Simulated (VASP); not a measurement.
Wanted: the native input for a VASP 6.6.1 run.

```
Task                   : single point
Functional             : PBE
Potentials or basis    : VASP PAW PBE potentials, release 64 (Be, Re)
Cutoff                 : 520 eV
k mesh                 : 8 × 8 × 12
Occupations            : gaussian, width 0.1 eV
Spin                   : no spin polarisation
Dipole correction      : no
Further INCAR settings : ALGO = Fast; EDIFF = 1e-06; NBANDS = 25
```

The structure of BeRe2 lies in POSCAR:

```
BeRe2
1.0
    5.1963780544      0.0000000000      0.0000000000
    0.0000000000      5.1963780544      0.0000000000
    0.0000000000      0.0000000000      2.9631658619
Be Re
2 4
Direct
    0.0000000000      0.0000000000      0.0000000000
    0.5000000000      0.5000000000      0.5000000000
    0.2896821916      0.2896821916      0.0000000000
    0.2103178084      0.7896821916      0.5000000000
    0.7103178084      0.7103178084      0.0000000000
    0.7896821916      0.2103178084      0.5000000000
```

The input as run:

INCAR

```
SYSTEM = BeRe2
PREC     = Accurate       ! precision mode
ENCUT    = 520            ! plane-wave cutoff, eV
EDIFF    = 1E-6           ! SCF threshold, eV
ISMEAR   = 0              ! smearing method
SIGMA    = 0.1            ! smearing width, eV
LREAL    = .FALSE.        ! projectors in reciprocal space
LASPH    = .TRUE.         ! aspherical terms in the spheres
NELM     = 60             ! most SCF steps
ALGO     = Fast           ! electronic algorithm
ISIF     = 2              ! what is computed and relaxed
LWAVE    = .FALSE.        ! write WAVECAR
LCHARG   = .FALSE.        ! write CHGCAR
GGA      = PE             ! functional
NBANDS   = 25             ! bands
```

KPOINTS

```
regular mesh
0
G
  8 8 12
  0 0 0
```

Potentials or basis: VASP PAW PBE potentials, release 64 (Be, Re).

Run with:

```bash
$ cat potpaw_PBE.64/Be/POTCAR potpaw_PBE.64/Re/POTCAR > POTCAR
$ mpirun -np 1 vasp_std > vasp.out
```

It gave:

```json
{
 "Pressure": "0.2 GPa",
 "Largest force": "0.009 eV/Å",
 "Band gap on the k mesh": "zero (bands 16 and 17 overlap by 1.17 eV)"
}
```

Caveat: spin-orbit coupling is left out, which moves the levels of the heavy elements.

Run time: 3.6 min on 1 thread of Intel(R) Xeon(R) Platinum 8488C (Sapphire Rapids), on a shared host, peak memory 0.32 GiB.
